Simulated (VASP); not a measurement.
Write the native input for VASP 6.6.1 that does the following.

- Task: single point
- Functional: PBEsol
- Potentials or basis: VASP PAW PBE potentials, release 64 (Mn_pv)
- Cutoff: 500 eV
- k mesh: 9 × 9 × 9
- Occupations: gaussian, width 0.1 eV
- Spin: no spin polarisation
- Dipole correction: no
- Further INCAR settings: ALGO = Normal; EDIFF = 1e-06; NBANDS = 12

The structure of Mn lies in POSCAR:

```
Mn
1.0
    1.9418655268      1.1211365846      0.7934906585
   -1.9418655268      1.1211365846      0.7934906585
    0.0000000000     -2.2422731692      0.7934906585
Mn
1
Direct
    0.5000000000      0.5000000000      0.5000000000
```

These files were run (other wordings do the same):

INCAR

```
SYSTEM = Mn
PREC     = Accurate       ! precision mode
ENCUT    = 500            ! plane-wave cutoff, eV
EDIFF    = 1E-6           ! SCF threshold, eV
ISMEAR   = 0              ! smearing method
SIGMA    = 0.1            ! smearing width, eV
LREAL    = .FALSE.        ! projectors in reciprocal space
LASPH    = .TRUE.         ! aspherical terms in the spheres
NELM     = 120            ! most SCF steps
ALGO     = Normal         ! electronic algorithm
ISIF     = 2              ! what is computed and relaxed
LWAVE    = .FALSE.        ! write WAVECAR
LCHARG   = .TRUE.         ! write CHGCAR
GGA      = PS             ! functional
LELF     = .TRUE.         ! ELF
LVHAR    = .TRUE.       
NBANDS   = 12             ! bands
GGA_COMPAT= .FALSE.
```

KPOINTS

```
Automatic mesh
0
G
  9 9 9
  0 0 0
```

Potentials or basis: VASP PAW PBE potentials, release 64 (Mn_pv).

The run is started by

```sh
$ cat potpaw_PBE.64/Mn_pv/POTCAR > POTCAR
$ mpirun -np 1 vasp_std > vasp.out
```

Results of the run:

| Quantity | Value |
| --- | --- |
| Pressure | 0.1 GPa |

Caveat: the PAW data sets were made with another functional, which shifts forces and pressure a little; the run has no spin polarisation.

It took 8.3 s on 1 thread of Intel(R) Xeon(R) Platinum 8259CL CPU @ 2.50GHz (Skylake/Cascade Lake), with other jobs on the host, peak memory 0.12 GiB.
